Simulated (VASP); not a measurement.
# Si3B2 (P6/mmm) in VASP: single point with PBE

Aim: the single point of Si3B2 with PBE.

Program: VASP 6.6.1. These are calculated values, not measurements. Logs are shortened: lines on timing, memory, paths and dates and some standing lists are left out, and cuts for length are marked.

### 1 The cell of the first run

The structure is hexagonal, space group P6/mmm (No. 191). The conventional cell has a = 7.647 Å, b = 7.647 Å, c = 2.452 Å, α = 90.00°, β = 90.00°, γ = 120.00°. Si (site symmetry mm2) has 3 B at 2.06 to 2.54 Å and 4 Si at 2.45 to 2.54 Å within 2.7 Å. B (site symmetry mmm) has 4 Si at 2.06 Å and 2 B at 2.45 Å within 2.7 Å. B (site symmetry 6/mmm) has 2 B at 2.45 Å and 6 Si at 2.54 Å within 3.2 Å.

The cell was generated, and may not be a known phase.

### 2 Single point, PBE

Contents of INCAR:

```
PREC     = Accurate       # precision mode
ENCUT    = 500            # plane-wave cutoff, eV
EDIFF    = 1E-6           # SCF threshold, eV
ISMEAR   = 0              # smearing method
SIGMA    = 0.1            # smearing width, eV
LREAL    = False          # projectors in reciprocal space
LASPH    = True           # aspherical terms in the spheres
NELM     = 120            # most SCF steps
ALGO     = Normal         # electronic algorithm
ISIF     = 2              # what is computed and relaxed
LWAVE    = False          # write WAVECAR
LCHARG   = True           # write CHGCAR
GGA      = PE             # functional
LELF     = True           # ELF
LVHAR    = True         
NBANDS   = 29             # bands
GGA_COMPAT= False
```

Contents of KPOINTS:

```
regular mesh
0
Gamma
  3 3 6
```

Contents of POSCAR:

```
Si3B2
1.0
    7.6465020500      0.0000000000      0.0000000000
   -3.8232510250      6.6220650254      0.0000000000
    0.0000000000      0.0000000000      2.4523101990
Si B
6 4
Direct
    0.8085068547      0.1914931453      0.5000000000
    0.8085068547      0.6170137094      0.5000000000
    0.3829862906      0.1914931453      0.5000000000
    0.1914931453      0.8085068547      0.5000000000
    0.1914931453      0.3829862906      0.5000000000
    0.6170137094      0.8085068547      0.5000000000
    0.5000000000      0.0000000000      0.5000000000
    0.0000000000      0.5000000000      0.5000000000
    0.5000000000      0.5000000000      0.5000000000
    0.0000000000      0.0000000000      0.5000000000
```

Potentials or basis: VASP PAW PBE potentials, release 64 (Si, B).

Started as:

```bash
cat potpaw_PBE.64/Si/POTCAR potpaw_PBE.64/B/POTCAR > POTCAR
mpirun -np 1 vasp_std > vasp.out
```

OUTCAR:

```text
PREC = Accurate
   ENCUT = 500
   EDIFF = 1E-6
   ISMEAR = 0
   LREAL = False
   LASPH = True
   NELM = 120
   ISIF = 2
   GGA = PE

 ion  position               nearest neighbor table
   1  0.809  0.191  0.500-   7 2.06   8 2.06   5 2.54  10 2.54   6 2.54
   2  0.809  0.617  0.500-   9 2.06   8 2.06   4 2.54   6 2.54  10 2.54
   3  0.383  0.191  0.500-   7 2.06   9 2.06   5 2.54  10 2.54   4 2.54
   4  0.191  0.809  0.500-   7 2.06   8 2.06   2 2.54  10 2.54   3 2.54
   5  0.191  0.383  0.500-   9 2.06   8 2.06   1 2.54   3 2.54  10 2.54
   6  0.617  0.809  0.500-   7 2.06   9 2.06   2 2.54  10 2.54   1 2.54
   7  0.500  0.000  0.500-   1 2.06   3 2.06   4 2.06   6 2.06
   8  0.000  0.500  0.500-   2 2.06   5 2.06   4 2.06   1 2.06
   9  0.500  0.500  0.500-   2 2.06   5 2.06   3 2.06   6 2.06
  10  0.000  0.000  0.500-   1 2.54   3 2.54   4 2.54   6 2.54   5 2.54   2 2.54

  LATTYP: Found a hexagonal cell.
 ALAT       =     7.6465020500
 C/A-ratio  =     0.3207100689

  Lattice vectors:

 A1 = (   7.6465020500,   0.0000000000,   0.0000000000)
 A2 = (  -3.8232510250,   6.6220650254,   0.0000000000)
 A3 = (   0.0000000000,   0.0000000000,   2.4523101990)

Analysis of symmetry for initial positions (statically):
=====================================================================
 Subroutine PRICEL returns:
 Original cell was already a primitive cell.

 Routine SETGRP: Setting up the symmetry group for a
 hexagonal supercell.

 Subroutine GETGRP returns: Found 24 space group operations
 (whereof 24 operations were pure point group operations)
 out of a pool of 24 trial point group operations.

The static configuration has the point symmetry D_6h.

Analysis of symmetry for dynamics (positions and initial velocities):
=====================================================================
 Subroutine PRICEL returns:
 Original cell was already a primitive cell.

 Routine SETGRP: Setting up the symmetry group for a
 hexagonal supercell.

 Subroutine GETGRP returns: Found 24 space group operations
 (whereof 24 operations were pure point group operations)
 out of a pool of 24 trial point group operations.

The dynamic configuration has the point symmetry D_6h.

 Subroutine INISYM returns: Found 24 space group operations
 (whereof 24 operations are pure point group operations),
 and found     1 'primitive' translations

----------------------------------------------------------------------------------------

                                     Primitive cell

  volume of cell :     124.1743

  direct lattice vectors                    reciprocal lattice vectors
     7.646502050  0.000000000  0.000000000     0.130778753  0.075505148  0.000000000
    -3.823251025  6.622065025  0.000000000     0.000000000  0.151010296  0.000000000
     0.000000000  0.000000000  2.452310199     0.000000000  0.000000000  0.407778755

  length of vectors
     7.646502050  7.646502050  2.452310199     0.151010296  0.151010296  0.407778755

  position of ions in fractional coordinates (direct lattice)
     0.808506855  0.191493145  0.500000000
     0.808506855  0.617013709  0.500000000
     0.382986291  0.191493145  0.500000000
     0.191493145  0.808506855  0.500000000
     0.191493145  0.382986291  0.500000000
     0.617013709  0.808506855  0.500000000
     0.500000000  0.000000000  0.500000000
     0.000000000  0.500000000  0.500000000
     0.500000000  0.500000000  0.500000000
     0.000000000  0.000000000  0.500000000

  ion indices of the primitive-cell ions
   primitive index   ion index
                 1           1
                 2           2
                 3           3
                 4           4
                 5           5
                 6           6
                 7           7
                 8           8
                 9           9
                10          10

----------------------------------------------------------------------------------------

 KPOINTS: regular mesh

Automatic generation of k-mesh.
 Grid dimensions read from file:
 generate k-points for:    3    3    6

 Generating k-lattice:

  Cartesian coordinates                     Fractional coordinates (reciprocal lattice)
     0.043592918  0.025168383  0.000000000     0.333333333  0.000000000  0.000000000
     0.000000000  0.050336765  0.000000000     0.000000000  0.333333333  0.000000000
     0.000000000  0.000000000  0.067963126     0.000000000  0.000000000  0.166666667

  Length of vectors
     0.050336765  0.050336765  0.067963126

  Shift w.r.t. Gamma in fractional coordinates (k-lattice)
     0.000000000  0.000000000  0.000000000

 Subroutine IBZKPT returns following result:
 ===========================================

 Found     12 irreducible k-points:

 Following reciprocal coordinates:
            Coordinates               Weight
  0.000000  0.000000  0.000000      1.000000
  0.333333  0.000000  0.000000      6.000000
  0.333333  0.333333  0.000000      2.000000
  0.000000  0.000000  0.166667      2.000000
  0.333333  0.000000  0.166667     12.000000
  0.333333  0.333333  0.166667      4.000000
  0.000000  0.000000  0.333333      2.000000
  0.333333  0.000000  0.333333     12.000000
  0.333333  0.333333  0.333333      4.000000
  0.000000  0.000000  0.500000      1.000000
  0.333333  0.000000  0.500000      6.000000
  0.333333  0.333333  0.500000      2.000000
   k-points           NKPTS =     12   k-points in BZ     NKDIM =     12   number of bands    NBANDS=     29
   number of dos      NEDOS =    301   number of ions     NIONS =     10
   total plane-waves  NPLWV =  56448
   dimension x,y,z NGX =    56 NGY =   56 NGZ =   18
   dimension x,y,z NGXF=   112 NGYF=  112 NGZF=   36
   ions per type =               6   4
   NGX,Y,Z   is equivalent  to a cutoff of  12.18, 12.18, 12.20 a.u.
   NGXF,Y,Z  is equivalent  to a cutoff of  24.35, 24.35, 24.40 a.u.
 SYSTEM =  unknown system
   PREC   = accura    normal or accurate (medium, high low for compatibility)
   ISTART =      0    job   : 0-new  1-cont  2-samecut
   ICHARG =      2    charge: 1-file 2-atom 10-const
   ISPIN  =      1    spin polarized calculation?
   LNONCOLLINEAR =      F non collinear calculations
   LSORBIT =      F    spin-orbit coupling
   LASPH  =      T    aspherical Exc in radial PAW
   ENCUT  =  500.0 eV  36.75 Ry    6.06 a.u.  13.94 13.94  4.47*2*pi/ulx,y,z
   NELM   =    120;   NELMIN=  2; NELMDL= -5     # of ELM steps
   EDIFF  = 0.1E-05   stopping-criterion for ELM
   LREAL  =      F    real-space projection
   EDIFFG = 0.1E-04   stopping-criterion for IOM
   NSW    =      0    number of steps for IOM
   IBRION =     -1    ionic relax: 0-MD 1-quasi-New 2-CG
   NFREE  =      0    steps in history (QN), initial steepest desc. (CG)
   ISIF   =      2    stress and relaxation
   ISYM   =      2    0-nonsym 1-usesym 2-fastsym
   POTIM  = 0.5000    time-step for ionic-motion
   TEBEG  =    0.0;   TEEND  =   0.0 temperature during run
   PSTRESS=    0.0 pullay stress
   NELECT =      36.0000    total number of electrons
   NUPDOWN=      -1.0000    fix difference up-down
   EMIN   =  10.00;   EMAX   =-10.00  energy-range for DOS
   EFERMI =   0.00;   METHOD = LEGACY
   ISMEAR =     0;   SIGMA  =   0.10  broadening in eV -4-tet -1-fermi 0-gaus
   EFERMI_NEDOS =   21; number of points for ismear=-14 and -15
   IALGO  =     38    algorithm
   IMIX   =      4    mixing-type and parameters
     AMIX     =   0.40;   BMIX     =  1.00
     AMIX_MAG =   1.60;   BMIX_MAG =  1.00
  volume/ion in A,a.u.               =      12.42        83.80
  Fermi-wavevector in a.u.,A,eV,Ry     =   1.083507  2.047532 15.973073  1.173988
  Thomas-Fermi vector in A             =   2.219575
   LORBIT       =      0    0 simple, 1 ext, 2 COOP (PROOUT), +10 PAW based schemes
   GGA     = PE    functional components
   LHFCALC =     F    Hartree Fock is set to
   AEXX    =    0.0000 exact exchange contribution
   IVDW    =     0    specifies the selected vdW correction
   LEPSILON=     F    determine dielectric tensor
   LRPA    =     F    only Hartree local field effects (RPA)
 non-spin polarized calculation
 Gauss-broadening in eV      SIGMA  =   0.10
  energy-cutoff  :      500.00
  volume of cell :      124.17
 maximum number of plane-waves:      3174
 NGX is ok and might be reduce to    56

 number of electron      35.9999998 magnetization

 Free energy of the ion-electron system (eV)
  ---------------------------------------------------
  ext. energy  EPLUGINS =         0.00000000
  ---------------------------------------------------
  free energy    TOTEN  =       -51.48395741 eV

  energy without entropy =      -51.46661033  energy(sigma->0) =      -51.47528387

 E-fermi :   8.0220     XC(G=0): -10.9660

 val. band max:        7.9895883509   @ k =   0.3333   0.3333   0.5000
 cond. band min:       8.0529855989   @ k =   0.0000   0.0000   0.5000
 fundamental gap:      0.0633972480
 Fermi energy:         8.0219540991

 k-point     1 :       0.0000    0.0000    0.0000
  band No.  band energies     occupation
      1      -6.0693      2.00000
      2      -3.5697      2.00000
      3      -3.5697      2.00000
      4      -3.5338      2.00000
      5      -3.5338      2.00000
      6      -1.6764      2.00000
[... 21 lines left out ...]
     28      14.6337      0.00000
     29      14.9976      0.00000

 k-point     2 :       0.3333    0.0000    0.0000
  band No.  band energies     occupation
      1      -5.7440      2.00000
      2      -4.8024      2.00000
      3      -4.2217      2.00000
      4      -3.2536      2.00000
      5      -2.2394      2.00000
      6      -0.6984      2.00000
[... 312 lines left out ...]
 k-point    12 :       0.3333    0.3333    0.5000
  band No.  band energies     occupation
      1      -0.5917      2.00000
      2      -0.5917      2.00000
      3      -0.4987      2.00000
      4       1.7345      2.00000
      5       1.7345      2.00000
      6       1.8798      2.00000
[... 21 lines left out ...]
     28      11.9473      0.00000
     29      12.6733      0.00000

------------------------ aborting loop because EDIFF is reached ----------------------------------------

  FORCE on cell =-STRESS in cart. coord.  units (eV):
  Direction    XX          YY          ZZ          XY          YZ          ZX
  --------------------------------------------------------------------------------------
  -------------------------------------------------------------------------------------
  Total       -0.1790261     -0.1790261     -0.2604306      0.0000000      0.0000000      0.0000000
  in kB       -2.3099116     -2.3099116     -3.3602448      0.0000000      0.0000000      0.0000000
  external PRESSURE =      -2.6600226 kB  Pullay stress =       0.0000000 kB

 VOLUME and BASIS-vectors are now :
 -----------------------------------------------------------------------------
  energy-cutoff  :      500.00
  volume of cell :      124.17
      direct lattice vectors                 reciprocal lattice vectors
     7.646502050  0.000000000  0.000000000     0.130778753  0.075505148  0.000000000
    -3.823251025  6.622065025  0.000000000     0.000000000  0.151010296  0.000000000
     0.000000000  0.000000000  2.452310199     0.000000000  0.000000000  0.407778755

 POSITION                                       TOTAL-FORCE (eV/Angst)
 -----------------------------------------------------------------------------------
      5.45012      1.26808      1.22616         0.010494     -0.006059     -0.000000
      3.82325      4.08590      1.22616         0.000000      0.012117      0.000000
      2.19638      1.26808      1.22616        -0.010494     -0.006059     -0.000000
     -1.62687      5.35398      1.22616        -0.010494      0.006059      0.000000
      0.00000      2.53616      1.22616        -0.000000     -0.012117     -0.000000
      1.62687      5.35398      1.22616         0.010494      0.006059      0.000000
      3.82325      0.00000      1.22616        -0.000000      0.000000     -0.000000
     -1.91163      3.31103      1.22616        -0.000000      0.000000     -0.000000
      1.91163      3.31103      1.22616        -0.000000      0.000000     -0.000000
      0.00000      0.00000      1.22616        -0.000000      0.000000     -0.000000
 -----------------------------------------------------------------------------------
    total drift:                               -0.000000      0.000000     -0.000000

  FREE ENERGIE OF THE ION-ELECTRON SYSTEM (eV)
  ---------------------------------------------------
  free  energy   TOTEN  =       -51.4839574072 eV

  energy  without entropy=      -51.4666103274  energy(sigma->0) =      -51.47528387
```

Wall time 87 s (1 thread of Intel Xeon 8481C, shared host); peak memory 0.23 GiB.

What came out:

| Property | Result |
| --- | --- |
| Free energy | -51.4840 eV |
| Pressure | -0.3 GPa |
| Largest force | 0.012 eV/Å |
| Band gap on the k mesh | zero (bands 18 and 19 overlap by 2.66 eV) |

Forces in eV/Å, atoms in the order of the input:
```
Si   0.010 -0.006  0.000
Si   0.000  0.012  0.000
Si  -0.010 -0.006  0.000
Si  -0.010  0.006  0.000
Si   0.000 -0.012  0.000
Si   0.010  0.006  0.000
B    0.000  0.000  0.000
B    0.000  0.000  0.000
B    0.000  0.000  0.000
B    0.000  0.000  0.000
```

Caveat: the k points lie up to 0.43 Å⁻¹ apart, too coarse for converged energies and pressures of a metal.

The gap in the log of VASP goes by the Fermi energy; the results here count the filled bands.